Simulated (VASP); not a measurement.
Set up this calculation in VASP 6.6.1, as the native input.

* Task: single point
* Functional: r2SCAN
* Potentials or basis: VASP PAW PBE potentials, release 64 (Au)
* Cutoff: 550 eV
* k mesh: 18 × 18 × 18
* Occupations: gaussian, width 0.1 eV
* Spin: no spin polarisation
* Dipole correction: no
* Further INCAR settings: ALGO = Normal; EDIFF = 1e-06; NBANDS = 12

The system is Au.

```
Au
1.0
     0.00000    2.08256    2.08256
     2.08256    0.00000    2.08256
     2.08256    2.08256    0.00000
Au
1
Direct
  0.00000 0.00000 0.00000
```

The input as run:

POSCAR

```
Au
1.0
    0.0000000000      2.0825597225      2.0825597225
    2.0825597225      0.0000000000      2.0825597225
    2.0825597225      2.0825597225      0.0000000000
Au
1
Direct
    0.0000000000      0.0000000000      0.0000000000
```

INCAR.step1

```
SYSTEM = Au
ALGO = Normal ; EDIFF = 1E-5
ENCUT = 550 ; GGA = PE
GGA_COMPAT = .FALSE. ; ISMEAR = 0
LASPH = .TRUE. ; LCHARG = .FALSE.
LREAL = .FALSE. ; LWAVE = .TRUE.
NBANDS = 12 ; NELM = 120
PREC = Accurate ; SIGMA = 0.1
```

INCAR.step2

```
SYSTEM = Au
ALGO = Normal ; EDIFF = 1E-6
ENCUT = 550 ; GGA_COMPAT = .FALSE.
ISIF = 2 ; ISMEAR = 0
ISTART = 1 ; LASPH = .TRUE.
LCHARG = .FALSE. ; LMIXTAU = .TRUE.
LREAL = .FALSE. ; LWAVE = .FALSE.
METAGGA = R2SCAN ; NBANDS = 12
NELM = 120 ; PREC = Accurate
SIGMA = 0.1
```

KPOINTS

```
k-points
0
G
  18 18 18
  0 0 0
```

Potentials or basis: VASP PAW PBE potentials, release 64 (Au).

The run is started by

```sh
$ cat potpaw_PBE.64/Au/POTCAR > POTCAR
$ cp INCAR.step1 INCAR
$ mpirun -np 1 vasp_std > vasp.out
$ cp INCAR.step2 INCAR
$ mpirun -np 1 vasp_std > vasp.out
```

Results of the run:

```json
{
 "Pressure": "-4.0 GPa",
 "Band gap on the k mesh": "zero (an odd number of electrons rules out a gap without spin polarisation)"
}
```

Caveat: the cell stands under tension; the PAW data sets were made with another functional, which shifts forces and pressure a little; spin-orbit coupling is left out, which moves the levels of the heavy elements.

Run time: 3 min on 1 thread of AMD EPYC (Zen 3), with other jobs on the host, peak memory 0.15 GiB.
